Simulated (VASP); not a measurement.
The system is Ag2O.

```xyz
6
Lattice="4.6542 0.0000 0.0000 0.0000 4.6542 0.0000 0.0000 0.0000 4.6542" Properties=species:S:1:pos:R:3 pbc="T T T"
Ag    3.4907    1.1636    3.4907
Ag    3.4907    3.4907    1.1636
Ag    1.1636    3.4907    3.4907
Ag    1.1636    1.1636    1.1636
O     2.3271    2.3271    2.3271
O     0.0000    0.0000    0.0000
```

Base run:

| Item | Value |
| --- | --- |
| Program | VASP 6.6.1 |
| Functional | PBEsol |
| Potentials or basis | VASP PAW PBE potentials, release 64 (Ag, O) |
| Cutoff | 600 eV |
| k mesh | 6 × 6 × 6 |
| Occupations | fermi-dirac, width 0.05 eV |
| Spin | no spin polarisation |

Its results: pressure 2.9 GPa.

Question: The run is repeated on the same cell with these changes: functional from PBEsol to PBE. What comes out?

Answer: Pressure 8.9 GPa.

PBE binds less tightly than PBEsol, so the same cell stands under more pressure.

Caveats: the PAW data sets were made with another functional, which shifts forces and pressure a little (at least some runs); the cell stands under pressure (at least some runs).

Wall time of the runs with 6 atoms in the input: PBEsol single point, 1.8 min on one MPI rank of AMD EPYC 7R43 (Zen 3); PBE single point, 2.6 min on one MPI rank of Intel Xeon 8259CL. Launch command: `mpirun -np 1 vasp_std > vasp.out`. The times give a sense of scale, and aren't a controlled comparison. The hosts were shared, so the times are rough.
